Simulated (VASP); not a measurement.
A run of VASP 6.6.1 is set up as follows.

INCAR

```
PREC = Accurate
ENCUT = 520
EDIFF = 1E-6
ISMEAR = -1
SIGMA = 0.05
LREAL = F
LASPH = T
NELM = 80
ALGO = Normal
ISIF = 2
LWAVE = F
LCHARG = F
GGA = PS
NBANDS = 36
```

Contents of KPOINTS:

```
regular mesh
0
Gamma
  7 7 3
```

POSCAR

```
HgTe
1.0
    4.5604019066      0.0000000000      0.0000000000
   -2.2802009533      3.9494239025      0.0000000000
    0.0000000000      0.0000000000     10.2104108003
Hg Te
3 3
Direct
    0.6838584700      0.0000000000      0.3333333333
    0.0000000000      0.6838584700      0.6666666667
    0.3161415300      0.3161415300      0.0000000000
    0.5144290500      0.0000000000      0.8333333333
    0.0000000000      0.5144290500      0.1666666667
    0.4855709500      0.4855709500      0.5000000000
```

Potentials or basis: VASP PAW PBE potentials, release 64 (Hg, Te).

The run is started by

```console
$ cat potpaw_PBE.64/Hg/POTCAR potpaw_PBE.64/Te/POTCAR > POTCAR
$ mpirun -np 1 vasp_std > vasp.out
```

Q: Predict the pressure.

A: 1.3 GPa.

Q: Predict the band gap on the k mesh.

A: 0.72 eV, indirect (least direct gap 0.89 eV).

Q: Estimate the largest force.

A: 0.479 eV/Å.

Stress tensor (GPa, compression positive):
```
1.19 0.00 0.00
0.00 1.19 0.00
0.00 0.00 1.47
```

Caveat: the PAW data sets were made with another functional, which shifts forces and pressure a little; spin-orbit coupling is left out, which moves the levels of the heavy elements. A k mesh can miss the band edges.

Time and hardware: the PBEsol single point behind this (6 atoms in its input) took 4.4 min of wall time on one MPI rank of AMD EPYC 7R13. The host was shared, so the time is rough.
